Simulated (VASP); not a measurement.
Write the native input for VASP 6.6.1 that does the following.

```
Task                   : single point
Functional             : PBE
Potentials or basis    : VASP PAW PBE potentials, release 64 (Zn, S)
Cutoff                 : 500 eV
k mesh                 : 4 × 4 × 4
Occupations            : gaussian, width 0.02 eV
Spin                   : no spin polarisation
Dipole correction      : no
Further INCAR settings : ALGO = Normal; EDIFF = 1e-06; NBANDS = 16
```

The structure of ZnS lies in POSCAR:

```
ZnS
1.0
    0.0000000000      2.7020000000      2.7020000000
    2.7020000000      0.0000000000      2.7020000000
    2.7020000000      2.7020000000      0.0000000000
Zn S
1 1
Direct
    0.2500000000      0.2500000000      0.2500000000
    0.0000000000      0.0000000000      0.0000000000
```

These files were run (other wordings do the same):

INCAR

```
SYSTEM = ZnS
PREC     = Accurate       ! precision mode
ENCUT    = 500            ! plane-wave cutoff, eV
EDIFF    = 1E-6           ! SCF threshold, eV
ISMEAR   = 0              ! smearing method
SIGMA    = 0.02           ! smearing width, eV
LREAL    = .False.        ! projectors in reciprocal space
LASPH    = .True.         ! aspherical terms in the spheres
NELM     = 120            ! most SCF steps
ALGO     = Normal         ! electronic algorithm
ISIF     = 2              ! what is computed and relaxed
LWAVE    = .False.        ! write WAVECAR
LCHARG   = .True.         ! write CHGCAR
GGA      = PE             ! functional
LELF     = .True.         ! ELF
LVHAR    = .True.       
NBANDS   = 16             ! bands
GGA_COMPAT= .False.
```

KPOINTS

```
regular mesh
0
Gamma
  4 4 4
  0 0 0
```

Potentials or basis: VASP PAW PBE potentials, release 64 (Zn, S).

Launch:

```bash
$ cat potpaw_PBE.64/Zn/POTCAR potpaw_PBE.64/S/POTCAR > POTCAR
$ mpirun -np 1 vasp_std > vasp.out
```

Results of the run:

```yaml
Pressure: 2.1 GPa
Band_gap_on_the_k_mesh: 2.10 eV
```

Caveat: the k points lie up to 0.50 Å⁻¹ apart.

It took 4 s on 1 thread of Intel Xeon 8481C (shared host), peak memory 0.15 GiB.
